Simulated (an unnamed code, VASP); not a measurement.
## As in VASP and in the unnamed code

INCAR

```
ALGO = Normal
EDIFF = 1E-6
ENCUT = 500
GGA = CA
GGA_COMPAT = False
ISIF = 2
ISMEAR = 1
LASPH = True
LCHARG = True
LELF = True
LREAL = False
LVHAR = True
LWAVE = False
NBANDS = 12
NELM = 120
PREC = Accurate
SIGMA = 0.2
```

Contents of KPOINTS:

```
k-points
0
Gamma
  10 10 10
```

File POSCAR:

```
As
1.0
    1.8799878575      1.0854114956      3.3276505507
   -1.8799878575      1.0854114956      3.3276505507
    0.0000000000     -2.1708229912      3.3276505507
As
2
Direct
    0.7695128170      0.7695128170      0.7695128170
    0.2304871830      0.2304871830      0.2304871830
```

Input for the unnamed code:

```yaml
crystal:
  lattice:
    - [1.8799878575, 1.0854114956, 3.3276505507]
    - [-1.8799878575, 1.0854114956, 3.3276505507]
    - [0.0, -2.1708229912, 3.3276505507]
  atoms:
    - { symbol: As, position: [0.769512817, 0.769512817, 0.769512817] }
    - { symbol: As, position: [0.230487183, 0.230487183, 0.230487183] }
hamiltonian:
  xc: lda
  pseudopotentials:
    kind: paw
    paw:
      As: "pseudopotentials/As.paw"
basis:
  ecutwfc: 420
  fft_grid_basis: typed
kpoints:
  mp_grid: { grid: [10, 10, 10], shift: [0, 0, 0] }
magnetization:
  spin_polarized: false
scf:
  occupations: { method: methfessel_paxton, width: 0.2 }
  lower_state_search: "off"
output:
  stress: true
```

Alike in both runs: task single point; functional LDA; k mesh 10 × 10 × 10; occupations methfessel-paxton of order 1, width 0.2 eV; no spin polarisation.

|  | VASP | unnamed code |
| --- | --- | --- |
| version | VASP 6.6.1 | unnamed code |
| potentials or method | VASP PAW LDA potentials, release 64 (As), cutoff 500 eV | plane waves (420 eV) with PAW, scalar-relativistic |
| valence electrons in the cell | 10 | 30 |

The unnamed code gave:

- pressure (GPa): 0.0
- traceless stress, the component that is largest in VASP (GPa): -0.08

Task: Which values does VASP return?

Result: Pressure (GPa): 0.5; traceless stress, the component that is largest in VASP (GPa): -0.20.

LDA's correlation is that of Perdew and Zunger in VASP and of Perdew and Wang (1992) in the unnamed code. VASP's potentials hold 10 valence electrons a cell and the unnamed code's 30, so a difference there can come from the potentials and not from the codes.

How long it took:

- unnamed code: 2 s of wall time on 2 threads of an Arm Neoverse V1, started by `dft run input.yaml --threads 2 --pin off --max-ram 5120MiB --backend cpu --events-out ev --progress --plain --runs-dir out`.

Each run was timed once on a host shared with other jobs, which can slow it. A time includes anything else that the run computed. The unnamed code was a development build.
